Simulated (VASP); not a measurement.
InSb:

```
In Sb
1.0
    -0.03644    3.27587    3.27587
     3.27587   -0.03644    3.27587
     3.27587    3.27587   -0.03644
In Sb
1 1
Cartesian
  -0.0062 -0.0062 -0.0062
  1.6350 1.6350 1.6350
```

This cell differs from its parent crystal: epitaxial 111 strain +1.0%.

Base run:

```yaml
Program: VASP 6.6.1
Functional: r2SCAN
Potentials_or_basis: VASP PAW PBE potentials, release 64 (In_d, Sb_d_GW)
Cutoff: 550 eV
k_mesh: 6 × 6 × 6
Occupations: fermi-dirac, width 0.02 eV
Spin: no spin polarisation
```

Its results: band gap on the k mesh 0.12 eV; pressure -0.6 GPa; largest force 0.005 eV/Å.

Q: The run is repeated on the same cell with these changes: functional from r2SCAN to PBE; cutoff from 550 eV to 500 eV. What comes out?

A: Band gap on the k mesh 0.11 eV; pressure 0.8 GPa; largest force 0.013 eV/Å.

Caveats: semilocal functionals underestimate gaps, and a narrow one can read as zero; spin-orbit coupling is left out, which moves the levels of the heavy elements; the PAW data sets were made with another functional, which shifts forces and pressure a little (at least some runs).

A k mesh can miss the band edges.

Wall time of the runs with 2 atoms in the input: PBE single point, 60 s; r2SCAN single point, 2.4 min. They ran on one MPI rank of Intel Xeon Platinum 8488C (Sapphire Rapids). Launch command: `mpirun -np 1 vasp_std > vasp.out`. Each time covers all that its run computed. The hosts were shared with other jobs.
